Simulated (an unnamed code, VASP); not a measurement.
## Si: VASP beside the unnamed code

```xyz
1
Lattice="2.5323 0.0000 0.0000 0.0000 2.5323 0.0000 0.0000 0.0000 2.5323" Properties=species:S:1:pos:R:3 pbc="T T T"
Si    0.0000    0.0000    0.0000
```

Alike in both runs: task single point; functional PBEsol; k mesh 14 × 14 × 14; occupations fermi-dirac, width 0.03 eV; no spin polarisation.

|  | VASP | unnamed code |
| --- | --- | --- |
| version | VASP 6.6.1 | unnamed code |
| potentials or method | VASP PAW PBE potentials, release 64 (Si), cutoff 500 eV | all-electron LAPW, scalar-relativistic |

```tsv
	VASP	unnamed code	unnamed code less VASP
pressure (GPa)	-2.2	-2.3	-0.13
```

VASP's potentials were made for PBE, not for PBEsol. The unnamed code ran all-electron here, and VASP with PAW potentials.

Time and hardware:

|  | VASP | unnamed code |
| --- | --- | --- |
| wall time | not given | 5.1 s |
| run on | 1 core | 1 thread |
| processor | Intel Xeon 6975P-C (Granite Rapids) | Arm Neoverse V2 |
| launch command | `mpirun -np 1 vasp_std > vasp.out` | `dft run input.yaml --threads 1 --pin off --max-ram 2048MiB --backend cpu --events-out ev --progress --plain --runs-dir out` |

Each time is that of a single run on a shared host, so it is rough. A time includes anything else that the run computed. The unnamed code was a development build.
